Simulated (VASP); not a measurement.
A run of VASP 6.6.1:

File INCAR:

```
SYSTEM = BiTe3
  PREC = Accurate
  ENCUT = 500
  EDIFF = 1E-6
  ISMEAR = 0
  SIGMA = 0.2
  LREAL = .FALSE.
  LASPH = .TRUE.
  NELM = 120
  ALGO = Normal
  ISIF = 2
  LWAVE = .FALSE.
  LCHARG = .FALSE.
  GGA = PE
  NBANDS = 24
  GGA_COMPAT = .FALSE.
```

File KPOINTS:

```
regular mesh
0
G
  4 4 4
  0 0 0
```

File POSCAR:

```
BiTe3
1.0
    4.8886800944      0.0000000000      0.0000000000
    0.0000000000      4.8886800944      0.0000000000
    0.0000000000      0.0000000000      4.8886800944
Bi Te
1 3
Direct
    0.0000000000      0.0000000000      0.0000000000
    0.0000000000      0.5000000000      0.5000000000
    0.5000000000      0.0000000000      0.5000000000
    0.5000000000      0.5000000000      0.0000000000
```

Potentials or basis: VASP PAW PBE potentials, release 64 (Bi_d, Te).

Run with:

```console
$ cat potpaw_PBE.64/Bi_d/POTCAR potpaw_PBE.64/Te/POTCAR > POTCAR
$ mpirun -np 1 vasp_std > vasp.out
```

Hardware: 1 thread of Intel(R) Xeon(R) Processor (Emerald Rapids), on a shared host.

Q: Estimate the wall time of this run.

A: It took 24 s on 1 thread of Intel(R) Xeon(R) Processor (Emerald Rapids), on a shared host, peak memory 0.21 GiB. Counts: scf iterations 13, k points 10.
